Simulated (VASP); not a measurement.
Set up this calculation in VASP 6.6.1, as the native input.

```
Task                   : single point
Functional             : PBE
Potentials or basis    : VASP PAW PBE potentials, release 64 (Mo_sv, P)
Cutoff                 : 520 eV
k mesh                 : 3 × 3 × 1
Occupations            : gaussian, width 0.15 eV
Spin                   : no spin polarisation
Dipole correction      : no
Further INCAR settings : LREAL = Auto; ALGO = Normal; EDIFF = 1e-07; NBANDS = 128
```

The structure of Mo16P lies in POSCAR:

```
Mo16P
1.0
    6.3000000000      0.0000000000      0.0000000000
    0.0000000000      6.3000000000      0.0000000000
    0.0000000000      0.0000000000     15.7250000000
Mo P
16 1
Direct
    0.2500000000      0.2500000000      0.0635930048
    0.7500000000      0.2500000000      0.0635930048
    0.2500000000      0.7500000000      0.0635930048
    0.7500000000      0.7500000000      0.0635930048
   -0.0006230159      0.0009226984      0.1505783784
    0.4988552381      0.0007517460      0.1505701749
   -0.0003912698      0.5015825397      0.1488813355
    0.4987615873      0.5015339683      0.1488468680
    0.2489244444      0.2655533333      0.2587253418
    0.7489041270      0.2579096825      0.2574015898
    0.2487949206      0.7535831746      0.2602394913
    0.7488742857      0.7540288889      0.2589868362
   -0.0027169841      0.0140352381      0.3493499523
    0.4983249206      0.0133998413      0.3491965024
   -0.0035939683      0.5058039683      0.3443514785
    0.5016361905      0.5063342857      0.3442764388
    0.7477761905      0.9099204762      0.4518333863
```

One way to write it, as run:

INCAR

```
SYSTEM = Mo16P
ALGO     = Normal         ! electronic algorithm
EDIFF    = 1E-7           ! SCF threshold, eV
ENCUT    = 520            ! plane-wave cutoff, eV
GGA      = PE             ! functional
ISIF     = 2              ! what is computed and relaxed
ISMEAR   = 0              ! smearing method
LASPH    = .TRUE.         ! aspherical terms in the spheres
LCHARG   = .FALSE.        ! write CHGCAR
LREAL    = Auto         
LWAVE    = .FALSE.        ! write WAVECAR
NBANDS   = 128            ! bands
NELM     = 60             ! most SCF steps
PREC     = Accurate       ! precision mode
SIGMA    = 0.15           ! smearing width, eV
```

KPOINTS

```
k-points
0
G
  3 3 1
  0 0 0
```

Potentials or basis: VASP PAW PBE potentials, release 64 (Mo_sv, P).

The run is started by

```sh
$ cat potpaw_PBE.64/Mo_sv/POTCAR potpaw_PBE.64/P/POTCAR > POTCAR
$ mpirun -np 1 vasp_std > vasp.out
```

It gave:

The largest force is 1.020 eV/Å. The band gap on the k mesh is zero (an odd number of electrons rules out a gap without spin polarisation).

Caveat: there is no dipole correction, which matters where the two faces differ.

Wall time 17 min on 1 thread of Intel(R) Xeon(R) 6975P-C (Granite Rapids), on a shared host, peak memory 0.69 GiB.
